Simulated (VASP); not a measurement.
# CrGa7Sb8 (P1) in VASP: single point with PBEsol

Aim: the single point of CrGa7Sb8 with PBEsol.

Program: VASP 6.6.1. These are calculated values, not measurements. Logs are shortened: lines on timing, memory, paths and dates and some standing lists are left out, and cuts for length are marked.

**1. The cell of the first run**

The typed cell holds 16 atoms: a = 8.652 Å, b = 8.652 Å, c = 8.652 Å, α = 60.00°, β = 60.00°, γ = 60.00°.

**2. Single point, PBEsol**

INCAR reads:

```
  PREC = Accurate
  ENCUT = 520
  EDIFF = 1E-6
  ISMEAR = 0
  SIGMA = 0.05
  LREAL = Auto
  LASPH = T
  NELM = 60
  ALGO = Normal
  ISIF = 2
  LWAVE = F
  LCHARG = T
  GGA = PS
  LELF = T
  LVHAR = T
  NBANDS = 86
```

KPOINTS reads:

```
Automatic mesh
0
Gamma
  3 3 3
```

POSCAR reads:

```
CrGa7Sb8
1.0
    0.0000000000      6.1180000000      6.1180000000
    6.1180000000      0.0000000000      6.1180000000
    6.1180000000      6.1180000000      0.0000000000
Cr Ga Sb
1 7 8
Direct
    0.0010533357      0.0000009074      0.9990679240
    0.0033466132      0.0011448898      0.4970836996
    0.0032566270      0.4976520480      0.0011971867
    0.0030309928      0.4981286775      0.4974581551
    0.4999644304      0.0011479733      0.0010413025
    0.4989466881      0.0016780725      0.4976960188
    0.4993660384      0.4979114821      0.0009568121
    0.5017900508      0.4993230904      0.4990949373
    0.1271291453      0.1248997006      0.1244448664
    0.1262536252      0.1254149386      0.6227262773
    0.1265515795      0.6236514802      0.1246635761
    0.1258602700      0.6246568745      0.6246097502
    0.6246987749      0.1251436711      0.1250526182
    0.6268235010      0.1234528716      0.6245277584
    0.6268082796      0.6246967244      0.1232632179
    0.6264768039      0.6251349995      0.6244963327
```

Potentials or basis: VASP PAW PBE potentials, release 64 (Cr_pv, Ga_d, Sb).

Started as:

```bash
$ cat potpaw_PBE.64/Cr_pv/POTCAR potpaw_PBE.64/Ga_d/POTCAR potpaw_PBE.64/Sb/POTCAR > POTCAR
$ mpirun -np 1 vasp_std > vasp.out
```

OUTCAR:

```text
PREC = Accurate
   ENCUT = 520
   EDIFF = 1E-6
   ISMEAR = 0
   LREAL = Auto
   LASPH = T
   NELM = 60
   ISIF = 2
   GGA = PS

 ion  position               nearest neighbor table
   1  0.001  0.000  0.999-  10 2.66  11 2.66   9 2.66  13 2.66
   2  0.003  0.001  0.497-   9 2.63  10 2.63  12 2.66  14 2.66
   3  0.003  0.498  0.001-   9 2.63  11 2.63  15 2.66  12 2.66
   4  0.003  0.498  0.497-  10 2.63  11 2.63  12 2.66  16 2.66
   5  0.500  0.001  0.001-  13 2.63   9 2.63  15 2.66  14 2.66
   6  0.499  0.002  0.498-  13 2.63  10 2.63  14 2.66  16 2.66
[... 8 lines left out ...]
  15  0.627  0.625  0.123-   8 2.66   3 2.66   5 2.66   7 2.66
  16  0.626  0.625  0.624-   8 2.66   7 2.66   6 2.66   4 2.66

  LATTYP: Found a face centered cubic cell.
 ALAT       =    12.2360000000

  Lattice vectors:

 A1 = (   0.0000000000,   6.1180000000,   6.1180000000)
 A2 = (   6.1180000000,   0.0000000000,   6.1180000000)
 A3 = (   6.1180000000,   6.1180000000,   0.0000000000)

Analysis of symmetry for initial positions (statically):
=====================================================================
 Subroutine PRICEL returns:
 Original cell was already a primitive cell.

 Routine SETGRP: Setting up the symmetry group for a
 face centered cubic supercell.

 Subroutine GETGRP returns: Found  1 space group operations
 (whereof  1 operations were pure point group operations)
 out of a pool of 48 trial point group operations.

The static configuration has the point symmetry C_1 .

Analysis of symmetry for dynamics (positions and initial velocities):
=====================================================================
 Subroutine PRICEL returns:
 Original cell was already a primitive cell.

 Routine SETGRP: Setting up the symmetry group for a
 face centered cubic supercell.

 Subroutine GETGRP returns: Found  1 space group operations
 (whereof  1 operations were pure point group operations)
 out of a pool of 48 trial point group operations.

The dynamic configuration has the point symmetry C_1 .

 Subroutine INISYM returns: Found  1 space group operations
 (whereof  1 operations are pure point group operations),
 and found     1 'primitive' translations

----------------------------------------------------------------------------------------

                                     Primitive cell

  volume of cell :     457.9926

  direct lattice vectors                    reciprocal lattice vectors
     0.000000000  6.118000000  6.118000000    -0.081726054  0.081726054  0.081726054
     6.118000000  0.000000000  6.118000000     0.081726054 -0.081726054  0.081726054
     6.118000000  6.118000000  0.000000000     0.081726054  0.081726054 -0.081726054

  length of vectors
     8.652158575  8.652158575  8.652158575     0.141553678  0.141553678  0.141553678

  position of ions in fractional coordinates (direct lattice)
     0.001053336  0.000000907  0.999067924
     0.003346613  0.001144890  0.497083700
     0.003256627  0.497652048  0.001197187
     0.003030993  0.498128677  0.497458155
     0.499964430  0.001147973  0.001041302
     0.498946688  0.001678072  0.497696019
[... 8 lines left out ...]
     0.626808280  0.624696724  0.123263218
     0.626476804  0.625134999  0.624496333

  ion indices of the primitive-cell ions
   primitive index   ion index
                 1           1
                 2           2
                 3           3
                 4           4
                 5           5
                 6           6
[... 8 lines left out ...]
                15          15
                16          16

----------------------------------------------------------------------------------------

 KPOINTS: Automatic mesh

Automatic generation of k-mesh.
 Grid dimensions read from file:
 generate k-points for:    3    3    3

 Generating k-lattice:

  Cartesian coordinates                     Fractional coordinates (reciprocal lattice)
    -0.027242018  0.027242018  0.027242018     0.333333333  0.000000000  0.000000000
     0.027242018 -0.027242018  0.027242018     0.000000000  0.333333333  0.000000000
     0.027242018  0.027242018 -0.027242018     0.000000000  0.000000000  0.333333333

  Length of vectors
     0.047184559  0.047184559  0.047184559

  Shift w.r.t. Gamma in fractional coordinates (k-lattice)
     0.000000000  0.000000000  0.000000000

 Subroutine IBZKPT returns following result:
 ===========================================

 Found     14 irreducible k-points:

 Following reciprocal coordinates:
            Coordinates               Weight
  0.000000  0.000000  0.000000      1.000000
  0.333333  0.000000  0.000000      2.000000
  0.000000  0.333333  0.000000      2.000000
  0.000000  0.000000  0.333333      2.000000
  0.333333  0.333333  0.333333      2.000000
  0.333333  0.333333  0.000000      2.000000
  0.000000  0.333333  0.333333      2.000000
  0.333333  0.000000  0.333333      2.000000
 -0.333333  0.333333  0.000000      2.000000
  0.000000 -0.333333  0.333333      2.000000
  0.333333  0.000000 -0.333333      2.000000
  0.333333  0.333333 -0.333333      2.000000
 -0.333333  0.333333 -0.333333      2.000000
  0.333333 -0.333333 -0.333333      2.000000
   k-points           NKPTS =     14   k-points in BZ     NKDIM =     14   number of bands    NBANDS=     86
   number of dos      NEDOS =    301   number of ions     NIONS =     16
   total plane-waves  NPLWV = 262144
   dimension x,y,z NGX =    64 NGY =   64 NGZ =   64
   dimension x,y,z NGXF=   128 NGYF=  128 NGZF=  128
   ions per type =               1   7   8
   NGX,Y,Z   is equivalent  to a cutoff of  12.30, 12.30, 12.30 a.u.
   NGXF,Y,Z  is equivalent  to a cutoff of  24.59, 24.59, 24.59 a.u.
 SYSTEM =  unknown system
   PREC   = accura    normal or accurate (medium, high low for compatibility)
   ISTART =      0    job   : 0-new  1-cont  2-samecut
   ICHARG =      2    charge: 1-file 2-atom 10-const
   ISPIN  =      1    spin polarized calculation?
   LNONCOLLINEAR =      F non collinear calculations
   LSORBIT =      F    spin-orbit coupling
   LASPH  =      T    aspherical Exc in radial PAW
   ENCUT  =  520.0 eV  38.22 Ry    6.18 a.u.  16.09 16.09 16.09*2*pi/ulx,y,z
   NELM   =     60;   NELMIN=  2; NELMDL= -5     # of ELM steps
   EDIFF  = 0.1E-05   stopping-criterion for ELM
   LREAL  =      T    real-space projection
   EDIFFG = 0.1E-04   stopping-criterion for IOM
   NSW    =      0    number of steps for IOM
   IBRION =     -1    ionic relax: 0-MD 1-quasi-New 2-CG
   NFREE  =      0    steps in history (QN), initial steepest desc. (CG)
   ISIF   =      2    stress and relaxation
   ISYM   =      2    0-nonsym 1-usesym 2-fastsym
   POTIM  = 0.5000    time-step for ionic-motion
   TEBEG  =    0.0;   TEEND  =   0.0 temperature during run
   PSTRESS=    0.0 pullay stress
   NELECT =     143.0000    total number of electrons
   NUPDOWN=      -1.0000    fix difference up-down
   EMIN   =  10.00;   EMAX   =-10.00  energy-range for DOS
   EFERMI =   0.00;   METHOD = LEGACY
   ISMEAR =     0;   SIGMA  =   0.05  broadening in eV -4-tet -1-fermi 0-gaus
   EFERMI_NEDOS =   21; number of points for ismear=-14 and -15
   IALGO  =     38    algorithm
   IMIX   =      4    mixing-type and parameters
     AMIX     =   0.40;   BMIX     =  1.00
     AMIX_MAG =   1.60;   BMIX_MAG =  1.00
  volume/ion in A,a.u.               =      28.62       193.17
  Fermi-wavevector in a.u.,A,eV,Ry     =   1.110625  2.098777 16.782616  1.233487
  Thomas-Fermi vector in A             =   2.247179
   LORBIT       =      0    0 simple, 1 ext, 2 COOP (PROOUT), +10 PAW based schemes
   GGA     = PS    functional components
   LHFCALC =     F    Hartree Fock is set to
   AEXX    =    0.0000 exact exchange contribution
   IVDW    =     0    specifies the selected vdW correction
   LEPSILON=     F    determine dielectric tensor
   LRPA    =     F    only Hartree local field effects (RPA)
 non-spin polarized calculation
 Gauss-broadening in eV      SIGMA  =   0.05
  energy-cutoff  :      520.00
  volume of cell :      457.99
 maximum number of plane-waves:     12339
   NGX = 33   NGY = 33   NGZ = 33

 number of electron     142.9999985 magnetization

 Free energy of the ion-electron system (eV)
  ---------------------------------------------------
  ext. energy  EPLUGINS =         0.00000000
  ---------------------------------------------------
  free energy    TOTEN  =       -68.65042344 eV

  energy without entropy =      -68.63785094  energy(sigma->0) =      -68.64413719

 E-fermi :   4.6308     XC(G=0):  -9.2741

 val. band max:        4.5250048683   @ k =   0.0000   0.3333   0.0000
 cond. band min:       4.6423038811   @ k =   0.3333   0.0000  -0.3333
 fundamental gap:      0.1172990127
 Fermi energy:         4.6307922981

 k-point     1 :       0.0000    0.0000    0.0000
  band No.  band energies     occupation
      1     -38.0636      2.00000
      2     -38.0629      2.00000
      3     -38.0621      2.00000
      4     -10.3492      2.00000
      5     -10.3488      2.00000
      6     -10.3485      2.00000
[... 75 lines left out ...]
     82       6.0966      0.00000
     83       6.4992      0.00000

 k-point     2 :       0.3333    0.0000    0.0000
  band No.  band energies     occupation
      1     -38.0636      2.00000
      2     -38.0629      2.00000
      3     -38.0621      2.00000
      4     -10.3500      2.00000
      5     -10.3447      2.00000
      6     -10.3443      2.00000
[... 75 lines left out ...]
     82       6.7843      0.00000
     83       7.4498      0.00000
[... 944 lines left out ...]
     82       7.6693      0.00000
     83       7.7464      0.00000

 k-point    14 :       0.3333   -0.3333   -0.3333
  band No.  band energies     occupation
      1     -38.0636      2.00000
      2     -38.0629      2.00000
      3     -38.0621      2.00000
      4     -10.3482      2.00000
      5     -10.3446      2.00000
      6     -10.3426      2.00000
[... 75 lines left out ...]
     82       7.6700      0.00000
     83       7.7463      0.00000
 [bands above 83 left out]

------------------------ aborting loop because EDIFF is reached ----------------------------------------

  FORCE on cell =-STRESS in cart. coord.  units (eV):
  Direction    XX          YY          ZZ          XY          YZ          ZX
  --------------------------------------------------------------------------------------
  -------------------------------------------------------------------------------------
  Total       -2.8325173     -2.8503737     -2.8387551      0.0058952     -0.0117508     -0.0062088
  in kB       -9.9088838     -9.9713501     -9.9307054      0.0206230     -0.0411075     -0.0217200
  external PRESSURE =      -9.9369798 kB  Pullay stress =       0.0000000 kB

 VOLUME and BASIS-vectors are now :
 -----------------------------------------------------------------------------
  energy-cutoff  :      520.00
  volume of cell :      457.99
      direct lattice vectors                 reciprocal lattice vectors
     0.000000000  6.118000000  6.118000000    -0.081726054  0.081726054  0.081726054
     6.118000000  0.000000000  6.118000000     0.081726054 -0.081726054  0.081726054
     6.118000000  6.118000000  0.000000000     0.081726054  0.081726054 -0.081726054

 POSITION                                       TOTAL-FORCE (eV/Angst)
 -----------------------------------------------------------------------------------
      6.11230      6.11874      0.00645         0.000014      0.005329     -0.004226
      3.04816      3.06163      0.02748         0.004051      0.004769     -0.277003
      3.05196      0.02725      3.06456        -0.002789     -0.276608      0.003791
      6.09100      3.06199      3.06609         0.277138     -0.001105      0.001564
      0.01339      3.06515      3.06581        -0.273780     -0.003313     -0.001249
      3.05517      6.09746      3.06282        -0.000114      0.280930     -0.002769
[... 8 lines left out ...]
      4.57602      4.58894      7.65671         0.033883      0.030591     -0.033430
      7.64524      7.65345      7.65736        -0.034344     -0.030545     -0.030766
 -----------------------------------------------------------------------------------
    total drift:                                0.000384      0.001785     -0.002799

  FREE ENERGIE OF THE ION-ELECTRON SYSTEM (eV)
  ---------------------------------------------------
  free  energy   TOTEN  =       -68.6504234368 eV

  energy  without entropy=      -68.6378509443  energy(sigma->0) =      -68.64413719
```

Wall time 26 min (1 thread of Intel Xeon Platinum 8259CL at 2.50GHz (Skylake/Cascade Lake), shared host); peak memory 0.76 GiB.

What came out:

```
Free energy            : -68.6504 eV
Pressure               : -1.0 GPa
Largest force          : 1.046 eV/Å
Band gap on the k mesh : zero (an odd number of electrons rules out a gap without spin polarisation)
```

Forces on the atoms (eV/Å):
```
Cr   0.000  0.005 -0.004
Ga   0.004  0.005 -0.277
Ga  -0.003 -0.277  0.004
Ga   0.277 -0.001  0.002
Ga  -0.274 -0.003 -0.001
Ga   0.000  0.281 -0.003
Ga   0.002  0.000  0.275
Ga   0.004  0.000 -0.001
Sb  -0.602 -0.605 -0.599
Sb   0.600  0.601 -0.602
Sb   0.599 -0.599  0.601
Sb  -0.034  0.030  0.031
Sb  -0.607  0.597  0.607
Sb   0.035 -0.033  0.033
Sb   0.034  0.031 -0.033
Sb  -0.034 -0.031 -0.031
```

Levels at points of the mesh, in eV from the Fermi level:
| k point | band 69 | band 70 | band 71 | band 72 | band 73 | band 74 |
| --- | --- | --- | --- | --- | --- | --- |
| (0.00, 0.00, 0.00) | -0.30 | -0.30 | -0.29 | -0.29 | 0.18 | 0.51 |

Caveat: the PAW data sets were made with another functional, which shifts forces and pressure a little; spin-orbit coupling is left out, which moves the levels of the heavy elements; an odd number of electrons without spin polarisation forces a metal; a magnetic or distorted state may lie lower; the run has no spin polarisation. Spin polarisation is off, so any magnetic state and its effect on volume and gap are missing.

The gap in the log of VASP goes by the Fermi energy; the results here count the filled bands.